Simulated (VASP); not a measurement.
Runs of VASP 6.6.1 on CoOF6. Symmetry: R-3, No. 148, trigonal system. Conventional cell: a = 5.283 Å, b = 5.283 Å, c = 13.513 Å, α = 90.00°, β = 90.00°, γ = 120.00°. Within 2.6 Å of Co (site symmetry -3) lie 6 F at 1.95 Å. O (site symmetry -3) has 6 F at 1.94 Å within 2.6 Å. Within 2.6 Å of F (site symmetry 1) lie 1 O at 1.94 Å and 1 Co at 1.95 Å. 

```csv
level,U,k mesh,cutoff (eV),gap on the mesh (eV),pressure (GPa),largest force (eV/Å)
r2SCAN,-,"4 × 4 × 4, shifted",770,none,-14.1,1.32
r2SCAN,-,"4 × 4 × 4, shifted",520,none,-14.2,1.30
r2SCAN,-,4 × 4 × 4,520,none,-14.1,1.29
r2SCAN+U,Co d U = 5.0 eV,5 × 5 × 5,520,none,(a),0.57
```

Alike in all rows: task single point; potentials or basis VASP PAW PBE potentials, release 64 (Co, O, F); no spin polarisation; cell as given; smearing gaussian 0.0118 eV.

Problem. Estimate the missing entries.

Solution. (a) -12.4.

Caveats: some runs use coarse meshes; the PAW data sets were made with another functional, which shifts forces and pressure a little; an odd number of electrons without spin polarisation forces a metal; a magnetic or distorted state may lie lower; the run has no spin polarisation; semilocal functionals often make such compounds metallic where correlation or magnetic order opens a gap, which also shifts bond lengths (at least some runs); the cell stands under tension (at least some runs); U without spin polarisation on a metal has little footing (at least some runs).

A gap of «none» marks levels without a gap at the run's occupations.

Wall times with 8 atoms in the input: r2SCAN single point (3 runs), 4.1 to 26 min each on 1 to 4 MPI ranks; r2SCAN+U single point, 10 min on one MPI rank. They ran on AMD EPYC 9R45 (Zen 5) or Intel Xeon Platinum 8259CL (Skylake/Cascade Lake). Launch command of the longest: `mpirun -np 1 vasp_std > vasp.out`. Each time covers all that its run computed. The hosts were shared, so the times are rough.
